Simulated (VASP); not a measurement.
Input of a VASP 6.6.1 run:

INCAR

```
SYSTEM = HPbNO4
PREC     = Accurate       ! precision mode
ENCUT    = 520            ! plane-wave cutoff, eV
EDIFF    = 1E-6           ! SCF threshold, eV
ISMEAR   = -1             ! smearing method
SIGMA    = 0.05           ! smearing width, eV
LREAL    = .False.        ! projectors in reciprocal space
LASPH    = .True.         ! aspherical terms in the spheres
NELM     = 120            ! most SCF steps
ALGO     = Normal         ! electronic algorithm
ISIF     = 2              ! what is computed and relaxed
LWAVE    = .False.        ! write WAVECAR
LCHARG   = .False.        ! write CHGCAR
GGA      = PE             ! functional
NBANDS   = 57             ! bands
GGA_COMPAT= .False.
```

The input KPOINTS:

```
regular mesh
0
Gamma
  2 3 2
  0 0 0
```

POSCAR

```
HPbNO4
1.0
    6.4345300000      0.0000000000      0.0087200000
    0.0000000000      4.1108900000      0.0000000000
   -3.1488400000      0.0000000000      7.7202600000
H Pb N O
2 2 2 8
Direct
    0.2924273983      0.0811836366      0.5204763872
    0.7106194091      0.5837015829      0.4791910374
    0.9848578314      0.6046963066      0.2921273428
    0.0147348149      0.1060950305      0.7073136802
    0.5922684789      0.3675272265      0.7945457043
    0.4066341604      0.8637569967      0.2050652634
    0.1276445573      0.0889021599      0.4592096561
    0.4132863920      0.4631065292      0.8039553257
    0.7808009316      0.4660324163      0.8927563859
    0.5867233650      0.1645390657      0.6739723497
    0.8729804126      0.5864698399      0.5455744510
    0.5876739857      0.9688901917      0.1971795617
    0.2222250534      0.9625365797      0.1083458585
    0.4147103696      0.6565072284      0.3266073585
```

Potentials or basis: VASP PAW PBE potentials, release 64 (H, Pb_d, N, O).

Run with:

```console
$ cat potpaw_PBE.64/H/POTCAR potpaw_PBE.64/Pb_d/POTCAR potpaw_PBE.64/N/POTCAR potpaw_PBE.64/O/POTCAR > POTCAR
$ mpirun -np 1 vasp_std > vasp.out
```

**Question.** What does it give for the band gap on the k mesh?

**Answer.** 3.30 eV (least direct gap 3.38 eV).

**Question.** Predict the largest force.

**Answer.** 1.978 eV/Å.

**Question.** Predict the pressure.

**Answer.** 0.8 GPa.

Forces in eV/Å, atoms in the order of the input:
```
H    0.181  0.125 -0.087
H   -0.541  0.059 -0.014
Pb   0.062 -0.026  0.168
Pb  -0.128 -0.093  0.013
N    0.528 -0.439 -0.860
N    0.944 -0.427  1.685
O   -0.013 -0.091 -0.087
O   -0.569  0.236  0.249
O    0.262  0.413  0.768
O   -0.261 -0.231 -0.119
O    0.407  0.053 -0.045
O   -0.102 -0.269 -0.054
O   -1.131  0.580 -1.303
O    0.363  0.109 -0.313
```

Caveat: the k points lie up to 0.53 Å⁻¹ apart; the standard files for N, O and F lose accuracy on very short bonds; spin-orbit coupling is left out, which moves the levels of the heavy elements; forces of over 1 eV/Å act on the atoms, so gaps and moduli don't describe the material at rest. A k mesh can miss the band edges.

The PBE single point behind this (14 atoms in its input) took 1.7 min of wall time on one MPI rank of Intel Xeon Platinum 8259CL (Skylake/Cascade Lake). The host was shared with other jobs, which can slow a run.
